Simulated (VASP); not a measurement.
**Si4N5 (a cell with a defect): single point with LDA**

Si4N5 (a cell with a defect):

```
CELL_PARAMETERS angstrom
7.66392 0.00000 0.00000
-3.83196 6.63715 0.00000
0.00000 0.00000 5.85255
ATOMIC_POSITIONS crystal
Si 0.22936 0.81250 0.40748
Si 0.46731 0.36731 0.12464
Si 0.84433 0.60360 0.12549
Si 0.16045 0.39601 0.37197
Si 0.59172 0.77305 0.37482
Si 0.76184 0.17595 0.12394
Si 0.22912 0.81344 0.84221
Si 0.41251 0.24727 0.62441
Si 0.82253 0.60525 0.62570
Si 0.16037 0.39612 0.87252
Si 0.59100 0.77247 0.86975
Si 0.76051 0.17518 0.62425
N 0.32846 0.66513 0.36530
N 0.67774 0.34808 0.12768
N 0.97677 0.69261 0.37721
N 0.32964 0.30626 0.37273
N 0.64023 0.66442 0.12298
N 0.02269 0.33281 0.12217
N 0.68770 0.03002 0.37050
N 0.32797 0.66466 0.87335
N 0.67182 0.34608 0.62830
N 0.97696 0.69670 0.87540
N 0.31370 0.98407 0.62444
N 0.66323 0.70313 0.62249
N 0.32967 0.30678 0.87566
N 0.02344 0.32969 0.62211
N 0.68774 0.02965 0.87699
```

```
Program                : VASP 6.6.1
Task                   : single point
Functional             : LDA
Potentials or basis    : VASP PAW LDA potentials, release 64 (Si, N)
Cutoff                 : 520 eV
k mesh                 : 1 × 1 × 1, shifted
Occupations            : fermi-dirac, width 0.01 eV
Spin                   : no spin polarisation
Dipole correction      : no
Charge                 : 3
Further INCAR settings : ALGO = Normal; EDIFF = 1e-06; NBANDS = 80; NELECT = 120.0
```

- Largest force: 0.256 eV/Å

Forces in eV/Å, atoms in the order of the input:
```
Si  -0.101 -0.073  0.124
Si   0.097 -0.002 -0.090
Si   0.061 -0.042  0.058
Si  -0.101  0.099  0.018
Si  -0.042 -0.124  0.071
Si   0.058  0.105 -0.024
Si  -0.098 -0.055 -0.135
Si   0.046  0.000  0.052
Si  -0.022  0.034  0.009
Si  -0.065  0.061 -0.023
Si   0.015 -0.089 -0.004
Si   0.096  0.143 -0.052
N    0.051 -0.071  0.129
N   -0.056  0.164 -0.096
N    0.039 -0.008 -0.134
N    0.039  0.198 -0.004
N   -0.055 -0.044  0.013
N   -0.044 -0.077  0.042
N    0.002  0.113  0.013
N    0.011 -0.077  0.046
N   -0.013 -0.070 -0.099
N    0.109 -0.136 -0.040
N    0.002 -0.255 -0.020
N   -0.046 -0.010  0.028
N    0.112  0.159  0.009
N   -0.083 -0.053  0.063
N   -0.011  0.109  0.044
```

Levels at points of the mesh, in eV from the Fermi level:
| k point | band 56 | band 57 | band 58 | band 59 | band 60 | band 61 | band 62 | band 63 | band 64 | band 65 |
| --- | --- | --- | --- | --- | --- | --- | --- | --- | --- | --- |
| (0.25, 0.25, 0.25) | -1.07 | -0.89 | -0.71 | -0.57 | -0.32 | 0.71 | 3.23 | 4.20 | 4.91 | 5.13 |

It took 5.1 min on 1 thread of Intel Xeon 8481C (shared host), peak memory 0.36 GiB.

Caveat: the cell carries a net charge on a neutralising background, which shifts energy and pressure; the cell is charged against a uniform background, so pressure and absolute levels hang on convention.
